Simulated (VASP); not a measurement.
# ZnSe (F-43m) in VASP: notebook, part 2 of 2

VASP 6.6.1. The steps go on from the part before.

### Step 3. Single point, PBE0

This run uses another cell than the first one, of 21.39 Å³/atom.

POSCAR reads:

```
ZnSe
1.0
    0.0000000000      2.7759511149      2.7759511149
    2.7759511149      0.0000000000      2.7759511149
    2.7759511149      2.7759511149      0.0000000000
Se Zn
1 1
Direct
    0.7500000000      0.7500000000      0.7500000000
    0.0000000000      0.0000000000      0.0000000000
```

INCAR.step1 reads:

```
ALGO = Normal ; EDIFF = 1E-5
ENCUT = 520 ; GGA = PE
ISIF = 2 ; ISMEAR = -1
LASPH = T ; LCHARG = F
LREAL = F ; LWAVE = T
NBANDS = 16 ; NELM = 80
PREC = Accurate ; SIGMA = 0.05
```

INCAR.step2 reads:

```
AEXX = 0.25 ; ALGO = Normal
EDIFF = 1E-6 ; ENCUT = 520
GGA = PE ; ISIF = 2
ISMEAR = -1 ; ISTART = 1
LASPH = T ; LCHARG = F
LHFCALC = T ; LREAL = F
LWAVE = F ; NBANDS = 16
NELM = 80 ; PREC = Accurate
PRECFOCK = Normal ; SIGMA = 0.05
```

KPOINTS reads:

```
k-points
0
Gamma
  4 4 4
```

Potentials or basis: VASP PAW PBE potentials, release 64 (Se, Zn).

Launch:

```console
$ cat potpaw_PBE.64/Se/POTCAR potpaw_PBE.64/Zn/POTCAR > POTCAR
$ cp INCAR.step1 INCAR
$ mpirun -np 1 vasp_std > vasp.out
$ cp INCAR.step2 INCAR
$ mpirun -np 1 vasp_std > vasp.out
```

OUTCAR:

```text
AEXX = 0.25
   EDIFF = 1E-6
   ENCUT = 520
   GGA = PE
   ISIF = 2
   ISMEAR = -1
   ISTART = 1
   LASPH = T
   LHFCALC = T
   LREAL = F
   NELM = 80
   PREC = Accurate
   PRECFOCK = Normal

 ion  position               nearest neighbor table
   1  0.750  0.750  0.750-   2 2.40   2 2.40   2 2.40   2 2.40
   2  0.000  0.000  0.000-   1 2.40   1 2.40   1 2.40   1 2.40

  LATTYP: Found a face centered cubic cell.
 ALAT       =     5.5519022298

  Lattice vectors:

 A1 = (   0.0000000000,   2.7759511149,   2.7759511149)
 A2 = (   2.7759511149,   0.0000000000,   2.7759511149)
 A3 = (   2.7759511149,   2.7759511149,   0.0000000000)

Analysis of symmetry for initial positions (statically):
=====================================================================
 Subroutine PRICEL returns:
 Original cell was already a primitive cell.

 Routine SETGRP: Setting up the symmetry group for a
 face centered cubic supercell.

 Subroutine GETGRP returns: Found 24 space group operations
 (whereof 24 operations were pure point group operations)
 out of a pool of 48 trial point group operations.

The static configuration has the point symmetry T_d .

Analysis of symmetry for dynamics (positions and initial velocities):
=====================================================================
 Subroutine PRICEL returns:
 Original cell was already a primitive cell.

 Routine SETGRP: Setting up the symmetry group for a
 face centered cubic supercell.

 Subroutine GETGRP returns: Found 24 space group operations
 (whereof 24 operations were pure point group operations)
 out of a pool of 48 trial point group operations.

The dynamic configuration has the point symmetry T_d .

 Subroutine INISYM returns: Found 24 space group operations
 (whereof 24 operations are pure point group operations),
 and found     1 'primitive' translations

[... 103 lines left out ...]
   LHFCALC =     T    Hartree Fock is set to
   PRECFOCK=normal    Normal, Fast or Accurate (Low or Medium for compatibility)
   ENCUT4O =  -1.0   cutoff for four orbital integrals eV
   NKREDX  =     1    reduce k-point grid by
   NKREDY  =     1    reduce k-point grid by
   NKREDZ  =     1    reduce k-point grid by
   AEXX    =    0.2500 exact exchange contribution
   HFSCREEN=    0.0000 screening length (either q_TF or 0.3 A-1)
   HFSCREENC=   0.0000 screening length for correlation (either q_TF or 0.3 A-1)
   ENCUTFOCK=  -1.0 apply spherical cutoff to Coloumb kernel
   IVDW    =     0    specifies the selected vdW correction
   LEPSILON=     F    determine dielectric tensor
   LRPA    =     F    only Hartree local field effects (RPA)
 non-spin polarized calculation
  energy-cutoff  :      520.00
  volume of cell :       42.78
 maximum number of plane-waves:      1174
 NGX is ok and might be reduce to    30

 number of electron      17.9999986 magnetization

 Free energy of the ion-electron system (eV)
  ---------------------------------------------------
  ext. energy  EPLUGINS =         0.00000000
  ---------------------------------------------------
  free energy    TOTEN  =        -7.89385806 eV

  energy without entropy =       -7.89385806  energy(sigma->0) =       -7.89385806

 E-fermi :   2.2662     XC(G=0):  -7.5713

 val. band max:        1.1276905197   @ k =   0.0000   0.0000   0.0000
 cond. band min:       4.5599876871   @ k =   0.0000   0.0000   0.0000
 fundamental gap:      3.4322971675
 Fermi energy:         2.2662143698

 k-point     1 :       0.0000    0.0000    0.0000
  band No.  band energies     occupation
      1     -13.7247      2.00000
      2      -7.3119      2.00000
      3      -7.3119      2.00000
      4      -7.3119      2.00000
      5      -6.9273      2.00000
      6      -6.9273      2.00000
[... 129 lines left out ...]
      3      -7.1078      2.00000
      4      -6.9680      2.00000
      5      -6.9444      2.00000
      6      -6.5270      2.00000
[... 8 lines left out ...]
     15      17.5586      0.00000
     16      17.7293      0.00000

------------------------ aborting loop because EDIFF is reached ----------------------------------------

  FORCE on cell =-STRESS in cart. coord.  units (eV):
  Direction    XX          YY          ZZ          XY          YZ          ZX
  --------------------------------------------------------------------------------------
  -------------------------------------------------------------------------------------
  Total        1.6000771      1.6000771      1.6000771      0.0000000     -0.0000000     -0.0000000
  in kB       59.9219648     59.9219648     59.9219648      0.0000000     -0.0000000     -0.0000000
  external PRESSURE =      59.9219648 kB  Pullay stress =       0.0000000 kB

 VOLUME and BASIS-vectors are now :
 -----------------------------------------------------------------------------
  energy-cutoff  :      520.00
  volume of cell :       42.78
      direct lattice vectors                 reciprocal lattice vectors
     0.000000000  2.775951115  2.775951115    -0.180118446  0.180118446  0.180118446
     2.775951115  0.000000000  2.775951115     0.180118446 -0.180118446  0.180118446
     2.775951115  2.775951115  0.000000000     0.180118446  0.180118446 -0.180118446

 POSITION                                       TOTAL-FORCE (eV/Angst)
 -----------------------------------------------------------------------------------
      4.16393      4.16393      4.16393         0.000000      0.000000      0.000000
      0.00000      0.00000      0.00000        -0.000000     -0.000000     -0.000000
 -----------------------------------------------------------------------------------
    total drift:                               -0.000156     -0.000121     -0.000049

  FREE ENERGIE OF THE ION-ELECTRON SYSTEM (eV)
  ---------------------------------------------------
  free  energy   TOTEN  =        -7.8938580562 eV

  energy  without entropy=       -7.8938580562  energy(sigma->0) =       -7.89385806
```

OSZICAR.step1:

```text
N       E                     dE             d eps       ncg     rms          rms(c)
DAV:   1     0.837939931635E+02    0.83794E+02   -0.88846E+03   256   0.129E+03
DAV:   2    -0.893023485386E+00   -0.84687E+02   -0.78814E+02   280   0.244E+02
DAV:   3    -0.613320872318E+01   -0.52402E+01   -0.52219E+01   288   0.598E+01
DAV:   4    -0.617437081225E+01   -0.41162E-01   -0.41155E-01   328   0.591E+00
DAV:   5    -0.617454899588E+01   -0.17818E-03   -0.17818E-03   312   0.339E-01    0.536E+00
DAV:   6    -0.589112204161E+01    0.28343E+00   -0.55244E-01   360   0.247E+01    0.405E+00
DAV:   7    -0.586807661046E+01    0.23045E-01   -0.17563E-01   272   0.372E+00    0.170E+00
DAV:   8    -0.586808277026E+01   -0.61598E-05   -0.51985E-03   360   0.820E-01    0.490E-01
DAV:   9    -0.586836579255E+01   -0.28302E-03   -0.13040E-03   280   0.277E-01    0.652E-02
DAV:  10    -0.586849160145E+01   -0.12581E-03   -0.25265E-04   320   0.121E-01    0.279E-02
DAV:  11    -0.586848048431E+01    0.11117E-04   -0.51636E-05   296   0.638E-02    0.624E-03
DAV:  12    -0.586848177680E+01   -0.12925E-05   -0.66774E-06   232   0.158E-02
   1 F= -.58684818E+01 E0= -.58684818E+01  d E =-.190935E-07
```

Wall time 4.3 min (1 thread of Intel Xeon Platinum 8488C (Sapphire Rapids), shared host); peak memory 0.18 GiB.

What came out:

```
Free energy            : -7.8939 eV
Pressure               : 6.0 GPa
Band gap on the k mesh : 3.43 eV
```

Levels at points of the mesh, in eV from the valence-band top:
```csv
k point,band 5,band 6,band 7,band 8,band 9,band 10,band 11,band 12,band 13,band 14
"(0.00, 0.00, 0.00)",-8.05,-8.05,0.00,0.00,0.00,3.43,7.68,7.68,7.68,12.31
"(0.50, 0.00, 0.00)",-8.04,-7.84,-6.03,-1.02,-1.02,4.52,8.24,8.24,10.64,13.47
"(0.50, 0.50, 0.00)",-8.01,-7.79,-5.51,-2.58,-2.58,4.44,5.23,13.47,14.05,14.05
```

Caveat: the k points lie up to 0.49 Å⁻¹ apart; the PAW data sets were made with another functional, which shifts forces and pressure a little.
